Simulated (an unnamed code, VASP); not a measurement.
# MoSe in VASP and in the unnamed code

```
Mo Se
1.0
     3.22849    0.00000    0.00000
    -1.61424    2.79595    0.00000
     0.00000    0.00000    7.11373
Mo Se
2 2
Direct
  0.00000 0.00000 0.00000
  0.00000 0.00000 0.50000
  0.33333 0.66667 0.25000
  0.66667 0.33333 0.75000
```

Alike in both runs: functional PBEsol; k mesh 12 × 12 × 6; occupations gaussian, width 0.1 eV; no spin polarisation.

The unnamed code relaxed the structure, and its values are those at the end. VASP's run is a single point on that final structure, the one shown.

|  | VASP | unnamed code |
| --- | --- | --- |
| version | VASP 6.6.1 | unnamed code |
| potentials or method | VASP PAW PBE potentials, release 64 (Mo_sv, Se) | scalar-relativistic, plane waves, PAW |
| plane-wave cutoff (eV) | 520 | 420 |
| valence electrons in the cell | 40 | 60 |

VASP gave:

- gap on the k mesh at the Fermi level (eV): none
- pressure (GPa): 0.5

What did the unnamed code give for the same quantities?

gap on the k mesh at the Fermi level (eV): none; pressure (GPa): 0.0.

VASP's potentials were made for PBE, not for PBEsol. A gap of «none» marks a metal or a gap that the smearing closes. With one functional, cell and mesh, what is left measures potentials, basis and numerics. VASP's potentials hold 40 valence electrons a cell and the unnamed code's 60, so a difference there can come from the potentials and not from the codes.

How long it took:

- unnamed code: 143 s of wall time on 1 thread of an AMD EPYC (Zen 3), started by `dft run input.yaml --threads 1 --pin off --max-ram 2560MiB --backend cpu --events-out ev --progress --plain --runs-dir out`.

Each run was timed once on a shared host, so it is rough. The unnamed code's time covers its whole relaxation, of 8 steps. The unnamed code was a development build.
